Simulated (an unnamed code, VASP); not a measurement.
**TePb in VASP and in the unnamed code**

POSCAR

```
TePb
1.0
    0.0000000000      3.1873324849      3.1873324849
    3.1873324849      0.0000000000      3.1873324849
    3.1873324849      3.1873324849      0.0000000000
Pb Te
1 1
Direct
    0.0000000000      0.0000000000      0.0000000000
    0.5000000000      0.5000000000      0.5000000000
```

INCAR.step1

```
ALGO = Normal
EDIFF = 1E-4
ENCUT = 520
GGA = PE
ISMEAR = -1
LASPH = True
LCHARG = False
LREAL = False
LWAVE = True
NBANDS = 17
NELM = 80
PREC = Accurate
SIGMA = 0.05
```

Contents of INCAR.step2:

```
ALGO = Normal
EDIFF = 1E-7
ENCUT = 520
ISIF = 2
ISMEAR = -1
ISTART = 1
IVDW = 12
LASPH = True
LCHARG = False
LMIXTAU = True
LREAL = False
LWAVE = False
METAGGA = R2SCAN
NBANDS = 17
NELM = 80
PREC = Accurate
SIGMA = 0.05
VDW_A1 = 0.49484001
VDW_A2 = 5.73083694
VDW_S6 = 1.0
VDW_S8 = 0.78981345
```

The input KPOINTS:

```
k-points
0
Gamma
  7 7 7
```

input.yaml

```yaml
crystal:
  lattice:
    - [0.0, 3.1873324849, 3.1873324849]
    - [3.1873324849, 0.0, 3.1873324849]
    - [3.1873324849, 3.1873324849, 0.0]
  atoms:
    - { symbol: Pb, position: [0.0, 0.0, 0.0] }
    - { symbol: Te, position: [0.5, 0.5, 0.5] }
hamiltonian:
  xc: r2scan
  pseudopotentials: { kind: paw }
  dispersion: d3bj
kpoints:
  mp_grid: { grid: [7, 7, 7] }
scf:
  occupations: { method: fermi_dirac, width: 0.05 }
output:
  forces: true
  stress: true
  eigenvalues: true
```

Alike in both runs: task single point; functional r2SCAN; dispersion D3(BJ); k mesh 7 × 7 × 7; occupations fermi-dirac, width 0.05 eV; no spin polarisation.

|  | VASP | unnamed code |
| --- | --- | --- |
| version | VASP 6.6.1 | unnamed code |
| potentials or method | VASP PAW PBE potentials, release 64 (Pb_d, Te) | unnamed-code PAW |
| plane-wave cutoff (eV) | 520 | 500 |
| valence electrons in the cell | 20 | 30 |

```tsv
	VASP	unnamed code	unnamed code less VASP
pressure (GPa)	2.7	2.7	0.00
```

VASP's potentials were made for PBE, not for r2SCAN. VASP's potentials hold 20 valence electrons a cell and the unnamed code's 30, so a difference there can come from the potentials and not from the codes.

Neither program's run includes spin-orbit coupling.

Cost of the runs:

- unnamed code: 2.2 s of wall time on 2 threads of an Arm Neoverse V2, started by `dft run input.yaml --threads 2 --pin off --max-ram 5120MiB --backend cpu --events-out ev --progress --plain --runs-dir out`.

Each time is that of a single run on a shared host, so it is rough. A time includes anything else that the run computed. The unnamed code was a development build.
